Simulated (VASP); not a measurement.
Wanted: the native input for a VASP 6.6.1 run.

```
Task                   : single point
Functional             : PBEsol
Dispersion             : D3(BJ)
Potentials or basis    : VASP PAW PBE potentials, release 64 (Ti_sv, C)
Cutoff                 : 600 eV
k mesh                 : 11 × 11 × 11
Occupations            : fermi-dirac, width 0.1 eV
Spin                   : no spin polarisation
Dipole correction      : no
Further INCAR settings : ALGO = Normal; EDIFF = 1e-06; NBANDS = 15
```

The structure of TiC lies in POSCAR:

```
TiC
1.0
    0.0000000000      2.1411537639      2.1411537639
    2.1411537639      0.0000000000      2.1411537639
    2.1411537639      2.1411537639      0.0000000000
Ti C
1 1
Direct
    0.0000000000      0.0000000000      0.0000000000
    0.5000000000      0.5000000000      0.5000000000
```

These files were run (other wordings do the same):

INCAR

```
SYSTEM = TiC
PREC = Accurate
ENCUT = 600
EDIFF = 1E-6
ISMEAR = -1
SIGMA = 0.1
LREAL = .FALSE.
LASPH = .TRUE.
NELM = 120
ALGO = Normal
ISIF = 2
LWAVE = .FALSE.
LCHARG = .FALSE.
GGA = PS
IVDW = 12
NBANDS = 15
GGA_COMPAT = .FALSE.
```

KPOINTS

```
regular mesh
0
G
  11 11 11
  0 0 0
```

Potentials or basis: VASP PAW PBE potentials, release 64 (Ti_sv, C).

Launch:

```console
$ cat potpaw_PBE.64/Ti_sv/POTCAR potpaw_PBE.64/C/POTCAR > POTCAR
$ mpirun -np 1 vasp_std > vasp.out
```

Results of the run:

```yaml
Pressure: -4.7 GPa
Band_gap_on_the_k_mesh: zero (bands 8 and 9 overlap by 1.09 eV)
Dispersion_energy_per_atom: -0.423 eV
```

Caveat: the cell stands under tension; the PAW data sets were made with another functional, which shifts forces and pressure a little.

Wall time 15 s on 1 thread of Intel Xeon 8481C, with other jobs on the host, peak memory 0.16 GiB.
